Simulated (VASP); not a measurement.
# Fe (Im-3m) in VASP: a series of runs

The runs below take Fe through single point, with PBE.

Program: VASP 6.6.1. These are calculated values, not measurements. Logs are shortened: lines on timing, memory, paths and dates and some standing lists are left out, and cuts for length are marked.

## 1. The cell of the first run

The structure is cubic, space group Im-3m (No. 229). The conventional cell has a = 2.924 Å, b = 2.924 Å, c = 2.924 Å, α = 90.00°, β = 90.00°, γ = 90.00°. Within 3.3 Å of Fe (site symmetry m-3m) lie 14 Fe at 2.53 to 2.92 Å.

## 2. Single point, PBE, collinear spin, ferromagnetic start

INCAR

```
SYSTEM = Fe
ALGO = Normal
EDIFF = 1E-6
ENCUT = 600
GGA = PE
GGA_COMPAT = .FALSE.
ISIF = 2
ISMEAR = -1
ISPIN = 2
LASPH = .TRUE.
LCHARG = .FALSE.
LMAXMIX = 4
LORBIT = 11
LREAL = .FALSE.
LWAVE = .FALSE.
MAGMOM = 4.5
NBANDS = 14
NELM = 200
PREC = Accurate
SIGMA = 0.05
```

KPOINTS

```
k-points
0
G
  16 16 16
  0 0 0
```

POSCAR

```
Fe
1.0
   -1.4619890197      1.4619890197      1.4619890197
    1.4619890197     -1.4619890197      1.4619890197
    1.4619890197      1.4619890197     -1.4619890197
Fe
1
Direct
    0.0000000000      0.0000000000      0.0000000000
```

Potentials or basis: VASP PAW PBE potentials, release 64 (Fe).

Command:

```
> cat potpaw_PBE.64/Fe/POTCAR > POTCAR
> mpirun -np 1 vasp_std > vasp.out
```

OUTCAR:

```text
SYSTEM = Fe
   EDIFF = 1E-6
   ENCUT = 600
   GGA = PE
   ISIF = 2
   ISMEAR = -1
   ISPIN = 2
   LASPH = .TRUE.
   LORBIT = 11
   LREAL = .FALSE.
   NELM = 200
   PREC = Accurate

 ion  position               nearest neighbor table
   1  0.000  0.000  0.000-

  LATTYP: Found a body centered cubic cell.
 ALAT       =     2.9239780394

  Lattice vectors:

 A1 = (  -1.4619890197,   1.4619890197,   1.4619890197)
 A2 = (   1.4619890197,  -1.4619890197,   1.4619890197)
 A3 = (   1.4619890197,   1.4619890197,  -1.4619890197)

Analysis of symmetry for initial positions (statically):
=====================================================================
 Subroutine PRICEL returns:
 Original cell was already a primitive cell.

 Routine SETGRP: Setting up the symmetry group for a
 body centered cubic supercell.

 Subroutine GETGRP returns: Found 48 space group operations
 (whereof 48 operations were pure point group operations)
 out of a pool of 48 trial point group operations.

The static configuration has the point symmetry O_h .

Analysis of symmetry for dynamics (positions and initial velocities):
=====================================================================
 Subroutine PRICEL returns:
 Original cell was already a primitive cell.

 Routine SETGRP: Setting up the symmetry group for a
 body centered cubic supercell.

 Subroutine GETGRP returns: Found 48 space group operations
 (whereof 48 operations were pure point group operations)
 out of a pool of 48 trial point group operations.

The dynamic configuration has the point symmetry O_h .

Analysis of structural, dynamic, and magnetic symmetry:
=====================================================================
 Subroutine PRICEL returns:
 Original cell was already a primitive cell.

 Routine SETGRP: Setting up the symmetry group for a
 body centered cubic supercell.

 Subroutine GETGRP returns: Found 48 space group operations
 (whereof 48 operations were pure point group operations)
 out of a pool of 48 trial point group operations.

The overall configuration has the point symmetry O_h .

 Subroutine INISYM returns: Found 48 space group operations
 (whereof 48 operations are pure point group operations),
 and found     1 'primitive' translations

----------------------------------------------------------------------------------------

                                     Primitive cell

  volume of cell :      12.4995

  direct lattice vectors                    reciprocal lattice vectors
    -1.461989020  1.461989020  1.461989020     0.000000000  0.341999833  0.341999833
     1.461989020 -1.461989020  1.461989020     0.341999833  0.000000000  0.341999833
     1.461989020  1.461989020 -1.461989020     0.341999833  0.341999833  0.000000000

  length of vectors
     2.532239262  2.532239262  2.532239262     0.483660802  0.483660802  0.483660802

  position of ions in fractional coordinates (direct lattice)
     0.000000000  0.000000000  0.000000000

  ion indices of the primitive-cell ions
   primitive index   ion index
                 1           1

----------------------------------------------------------------------------------------

 KPOINTS: k-points

Automatic generation of k-mesh.
 Grid dimensions read from file:
 generate k-points for:   16   16   16

 Generating k-lattice:

  Cartesian coordinates                     Fractional coordinates (reciprocal lattice)
     0.000000000  0.021374990  0.021374990     0.062500000  0.000000000  0.000000000
     0.021374990  0.000000000  0.021374990     0.000000000  0.062500000  0.000000000
     0.021374990  0.021374990  0.000000000     0.000000000  0.000000000  0.062500000

  Length of vectors
     0.030228800  0.030228800  0.030228800

  Shift w.r.t. Gamma in fractional coordinates (k-lattice)
     0.000000000  0.000000000  0.000000000

 Subroutine IBZKPT returns following result:
 ===========================================

 Found    145 irreducible k-points:

 Following reciprocal coordinates:
            Coordinates               Weight
  0.000000  0.000000  0.000000      1.000000
  0.062500  0.000000  0.000000     12.000000
  0.125000  0.000000  0.000000     12.000000
  0.187500  0.000000  0.000000     12.000000
  0.250000  0.000000  0.000000     12.000000
  0.312500  0.000000  0.000000     12.000000
[... 16 lines left out ...]
  0.187500  0.187500  0.000000     24.000000
  0.250000  0.187500  0.000000     48.000000
 [... further k-points ...]
   k-points           NKPTS =    145   k-points in BZ     NKDIM =    145   number of bands    NBANDS=     14
   number of dos      NEDOS =    301   number of ions     NIONS =      1
   total plane-waves  NPLWV =   8000
   dimension x,y,z NGX =    20 NGY =   20 NGZ =   20
   dimension x,y,z NGXF=    40 NGYF=   40 NGZF=   40
   ions per type =               1
   NGX,Y,Z   is equivalent  to a cutoff of  13.13, 13.13, 13.13 a.u.
   NGXF,Y,Z  is equivalent  to a cutoff of  26.26, 26.26, 26.26 a.u.
 SYSTEM =  Fe
   PREC   = accura    normal or accurate (medium, high low for compatibility)
   ISTART =      0    job   : 0-new  1-cont  2-samecut
   ICHARG =      2    charge: 1-file 2-atom 10-const
   ISPIN  =      2    spin polarized calculation?
   LNONCOLLINEAR =      F non collinear calculations
   LSORBIT =      F    spin-orbit coupling
   LASPH  =      T    aspherical Exc in radial PAW
   ENCUT  =  600.0 eV  44.10 Ry    6.64 a.u.   5.06  5.06  5.06*2*pi/ulx,y,z
   NELM   =    200;   NELMIN=  2; NELMDL= -5     # of ELM steps
   EDIFF  = 0.1E-05   stopping-criterion for ELM
   LREAL  =      F    real-space projection
[... 7 lines left out ...]
   TEBEG  =    0.0;   TEEND  =   0.0 temperature during run
   PSTRESS=    0.0 pullay stress
   NELECT =       8.0000    total number of electrons
   NUPDOWN=      -1.0000    fix difference up-down
   EMIN   =  10.00;   EMAX   =-10.00  energy-range for DOS
   EFERMI =   0.00;   METHOD = LEGACY
   ISMEAR =    -1;   SIGMA  =   0.05  broadening in eV -4-tet -1-fermi 0-gaus
   EFERMI_NEDOS =   21; number of points for ismear=-14 and -15
   IALGO  =     38    algorithm
   IMIX   =      4    mixing-type and parameters
     AMIX     =   0.40;   BMIX     =  1.00
     AMIX_MAG =   1.60;   BMIX_MAG =  1.00
  volume/ion in A,a.u.               =      12.50        84.35
  Fermi-wavevector in a.u.,A,eV,Ry     =   1.410828  2.666078 27.081519  1.990435
  Thomas-Fermi vector in A             =   2.532742
   LORBIT       =     11    0 simple, 1 ext, 2 COOP (PROOUT), +10 PAW based schemes
   GGA     = PE    functional components
   LHFCALC =     F    Hartree Fock is set to
   AEXX    =    0.0000 exact exchange contribution
   IVDW    =     0    specifies the selected vdW correction
   LEPSILON=     F    determine dielectric tensor
   LRPA    =     F    only Hartree local field effects (RPA)
 spin polarized calculation
  energy-cutoff  :      600.00
  volume of cell :       12.50
 maximum number of plane-waves:       430
   NGX = 11   NGY = 11   NGZ = 11

 number of electron       7.9999996 magnetization       2.4198882

 Free energy of the ion-electron system (eV)
  ---------------------------------------------------
  ext. energy  EPLUGINS =         0.00000000
  ---------------------------------------------------
  free energy    TOTEN  =        -8.19072167 eV

  energy without entropy =       -8.17989586  energy(sigma->0) =       -8.18530876

 E-fermi :   4.8467     XC(G=0): -12.5782

 val. band max:        4.8459711636   @ k =  -0.1250   0.1250   0.0625
 cond. band min:       4.8467525444   @ k =  -0.4375   0.5000   0.1250
 fundamental gap:      0.0007813809
 Fermi energy:         4.8466771949

 spin component 1

 k-point     1 :       0.0000    0.0000    0.0000
  band No.  band energies     occupation
      1      -2.9913      1.00000
      2       2.7031      1.00000
      3       2.7031      1.00000
      4       2.7031      1.00000
      5       3.7799      1.00000
      6       3.7799      1.00000
      7      28.9843      0.00000
      8      28.9843      0.00000
      9      28.9843      0.00000
     10      33.4896      0.00000
     11      33.4896      0.00000
     12      35.1581      0.00000
     13      35.1581      0.00000
     14      35.1581      0.00000

 k-point     2 :       0.0625    0.0000    0.0000
  band No.  band energies     occupation
      1      -2.8410      1.00000
      2       2.6656      1.00000
      3       2.7010      1.00000
      4       2.7786      1.00000
      5       3.7429      1.00000
      6       3.7828      1.00000
      7      27.8563      0.00000
      8      28.7209      0.00000
      9      28.8202      0.00000
     10      32.6884      0.00000
[... 362 lines left out ...]
 k-point    24 :       0.2500    0.1875    0.0000
  band No.  band energies     occupation
      1       0.8162      1.00000
      2       1.9471      1.00000
      3       2.3831      1.00000
      4       3.6544      1.00000
      5       4.0537      1.00000
      6       5.6544      0.00000
      7      16.1830      0.00000
      8      18.1542      0.00000
      9      23.8640      0.00000
     10      29.5445      0.00000
     11      33.0199      0.00000
     12      36.7948      0.00000
     13      40.5353      0.00000
     14      42.6168      0.00000

 [... further k-points ...]

 spin component 2

 k-point     1 :       0.0000    0.0000    0.0000
  band No.  band energies     occupation
      1      -2.8376      1.00000
      2       4.8838      0.32240
      3       4.8839      0.32195
      4       4.8839      0.32192
      5       6.6775      0.00000
      6       6.6777      0.00000
      7      28.6729      0.00000
      8      28.6729      0.00000
      9      28.6729      0.00000
     10      33.6137      0.00000
     11      33.6137      0.00000
     12      35.9738      0.00000
     13      35.9738      0.00000
     14      35.9748      0.00000

 k-point     2 :       0.0625    0.0000    0.0000
  band No.  band energies     occupation
      1      -2.6867      1.00000
      2       4.8367      0.54966
      3       4.8751      0.36147
      4       4.9677      0.08159
      5       6.6268      0.00000
      6       6.6811      0.00000
      7      27.7366      0.00000
      8      28.4678      0.00000
      9      28.5866      0.00000
     10      33.0057      0.00000
[... 362 lines left out ...]
 k-point    24 :       0.2500    0.1875    0.0000
  band No.  band energies     occupation
      1       1.5808      1.00000
      2       3.8715      1.00000
      3       4.1263      1.00000
      4       6.3342      0.00000
      5       6.8945      0.00000
      6       7.7589      0.00000
      7      17.0230      0.00000
      8      18.8282      0.00000
      9      24.3853      0.00000
     10      29.6925      0.00000
     11      33.3634      0.00000
     12      37.2032      0.00000
     13      40.8841      0.00000
     14      43.2117      0.00000

 [... further k-points ...]
[... 5 lines left out ...]
  --------------------------------------------------------------------------------------
  -------------------------------------------------------------------------------------
  Total       -0.9935822     -0.9935822     -0.9935822      0.0000000      0.0000000     -0.0000000
  in kB     -127.3567827   -127.3567827   -127.3567827      0.0000000      0.0000000     -0.0000000
  external PRESSURE =    -127.3567827 kB  Pullay stress =       0.0000000 kB

 VOLUME and BASIS-vectors are now :
 -----------------------------------------------------------------------------
  energy-cutoff  :      600.00
  volume of cell :       12.50
      direct lattice vectors                 reciprocal lattice vectors
    -1.461989020  1.461989020  1.461989020     0.000000000  0.341999833  0.341999833
     1.461989020 -1.461989020  1.461989020     0.341999833  0.000000000  0.341999833
     1.461989020  1.461989020 -1.461989020     0.341999833  0.341999833  0.000000000

 POSITION                                       TOTAL-FORCE (eV/Angst)
 -----------------------------------------------------------------------------------
      0.00000      0.00000      0.00000        -0.000000      0.000000     -0.000000
 -----------------------------------------------------------------------------------
    total drift:                                0.000000      0.000000      0.000000

  FREE ENERGIE OF THE ION-ELECTRON SYSTEM (eV)
  ---------------------------------------------------
  free  energy   TOTEN  =        -8.1907216692 eV

  energy  without entropy=       -8.1798958605  energy(sigma->0) =       -8.18530876

 total charge

# of ion       s       p       d       tot
------------------------------------------
    1        0.449   0.460   6.180   7.088

 magnetization (x)

# of ion       s       p       d       tot
------------------------------------------
    1       -0.015  -0.055   2.506   2.436
```

Run time: 41 s. Hardware: 1 thread of Intel Xeon (Emerald Rapids), shared host; peak memory 0.17 GiB.

What came out:

| Property | Result |
| --- | --- |
| Free energy | -8.1907 eV |
| Pressure | -12.7 GPa |
| Net moment | 2.42 μB per cell |
| Site moments | Fe +2.44 μB |
| Valence electrons inside the program's atomic spheres | Fe 7.09 |

Levels at points of the mesh, in eV from the Fermi level:
Spin up:
```
           k point  band 1  band 2  band 3  band 4  band 5  band 6  band 7  band 8  band 9  band 10
(0.00, 0.00, 0.00)   -7.84   -2.14   -2.14   -2.14   -1.07   -1.07   24.14   24.14   24.14    28.64
(0.50, 0.00, 0.00)   -4.42   -3.07   -1.03   -0.91    0.18    0.60    6.55   17.61   18.80    22.14
(0.50, 0.50, 0.50)   -4.29   -4.29   -0.05   -0.05   -0.05    9.32    9.32    9.32   14.75    14.75
```
Spin down:
```tsv
k point	band 1	band 2	band 3	band 4	band 5	band 6
(0.00, 0.00, 0.00)	-7.68	0.04	0.04	0.04	1.83	1.83
(0.50, 0.00, 0.00)	-3.01	-1.11	0.67	1.70	2.05	2.69
(0.50, 0.50, 0.50)	-2.34	-2.34	2.42	2.42	2.42	9.61
```

Caveat: the cell stands under tension.

[end of part 1 of 2]
